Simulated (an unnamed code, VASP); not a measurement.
## One calculation of Li3O2, two programs

INCAR

```
SYSTEM = Li3O2
ALGO = Normal
EDIFF = 1E-7
EDIFFG = -0.04
ENCUT = 750
GGA = PE
GGA_COMPAT = .FALSE.
IBRION = 2
ISIF = 3
ISMEAR = 0
ISPIN = 2
LASPH = .TRUE.
LCHARG = .FALSE.
LORBIT = 11
LREAL = .FALSE.
LWAVE = .FALSE.
MAGMOM = 0 0 0 0 0 0 0.5 0.5 0.5 0.5
NELM = 200
NELMIN = 4
NSW = 90
PREC = Accurate
SIGMA = 0.1
```

The input KPOINTS:

```
k-points
0
G
  4 4 4
  0 0 0
```

Contents of POSCAR:

```
Li3O2
1.0
    4.9055531423      0.0000000000      0.0000000000
    0.0000000000      4.9055531423      0.0000000000
    0.0000000000      0.0000000000      4.9055531423
Li O
6 4
Direct
    0.0000000000      0.5000000000      0.5000000000
    0.0000000000      0.5000000000      0.0000000000
    0.5000000000      0.0000000000      0.5000000000
    0.0000000000      0.0000000000      0.5000000000
    0.5000000000      0.0000000000      0.0000000000
    0.5000000000      0.5000000000      0.0000000000
    0.2500000000      0.2500000000      0.2500000000
    0.2500000000      0.7500000000      0.7500000000
    0.7500000000      0.7500000000      0.2500000000
    0.7500000000      0.2500000000      0.7500000000
```

Input for the unnamed code:

```yaml
crystal:
  lattice:
    - [4.9055531423, 0.0, 0.0]
    - [0.0, 4.9055531423, 0.0]
    - [0.0, 0.0, 4.9055531423]
  atoms:
    - { symbol: Li, position: [0.0, 0.5, 0.5] }
    - { symbol: Li, position: [0.0, 0.5, 0.0] }
    - { symbol: Li, position: [0.5, 0.0, 0.5] }
    - { symbol: Li, position: [0.0, 0.0, 0.5] }
    - { symbol: Li, position: [0.5, 0.0, 0.0] }
    - { symbol: Li, position: [0.5, 0.5, 0.0] }
    - { symbol: O, position: [0.25, 0.25, 0.25], spin: 0.5 }
    - { symbol: O, position: [0.25, 0.75, 0.75], spin: 0.5 }
    - { symbol: O, position: [0.75, 0.75, 0.25], spin: 0.5 }
    - { symbol: O, position: [0.75, 0.25, 0.75], spin: 0.5 }
basis:
  ecutwfc: 420
kpoints:
  mp_grid: { grid: [4, 4, 4] }
hamiltonian:
  xc: pbe
scf:
  occupations: { method: gaussian, width: 0.1 }
  lower_state_search: "off"
output:
  forces: true
  stress: true
  eigenvalues: true
  populations: true
magnetization:
  spin_polarized: true
relax:
  adjacent_minimum: "off"
  f_tol: 0.04
  max_steps: 70
  cell: { stress_tol: 0.4 }
```

Alike in both runs: task relaxation of cell and atoms; functional PBE; k mesh 4 × 4 × 4; occupations gaussian, width 0.1 eV; collinear spin.

|  | VASP | unnamed code |
| --- | --- | --- |
| version | VASP 6.6.1 | unnamed code |
| potentials or method | VASP PAW PBE potentials, release 64 (Li_sv, O) | scalar-relativistic, plane waves, PAW |
| plane-wave cutoff (eV) | 750 | 420 |
| valence electrons in the cell | 42 | 42 |

The unnamed code gave:

* gap on the k mesh at the Fermi level, each at its own relaxed structure (eV): none
* net moment per atom (μB): 0.20
* size of the moment on the site where the two differ most (μB): 0.44
* relaxed volume (Å³/atom): 9.48
* relaxed length of the cell vector where the two differ most in proportion (Å): 4.559

Task: What did VASP give for the same quantities?

Result: gap on the k mesh at the Fermi level, each at its own relaxed structure (eV): none; net moment per atom (μB): 0.20; size of the moment on the site where the two differ most (μB): 0.41; relaxed volume (Å³/atom): 9.44; relaxed length of the cell vector where the two differ most in proportion (Å): 4.554.

Site moments also hang on the region over which each program counts them. A gap of «none» marks a metal or a gap that the smearing closes.

Noted on VASP's run: the volume moved by over 15 %.

Run times:

- unnamed code: 33 s of wall time on 1 thread of an Arm Neoverse V2, started by `dft run input.yaml --threads 1 --pin off --max-ram 2560MiB --backend cpu --events-out ev --progress --plain --runs-dir out`.

Each run was timed once on a shared host, so it is rough. The unnamed code's time covers its whole relaxation, of 7 steps. The unnamed code was a development build. These times show the scale of the cost.
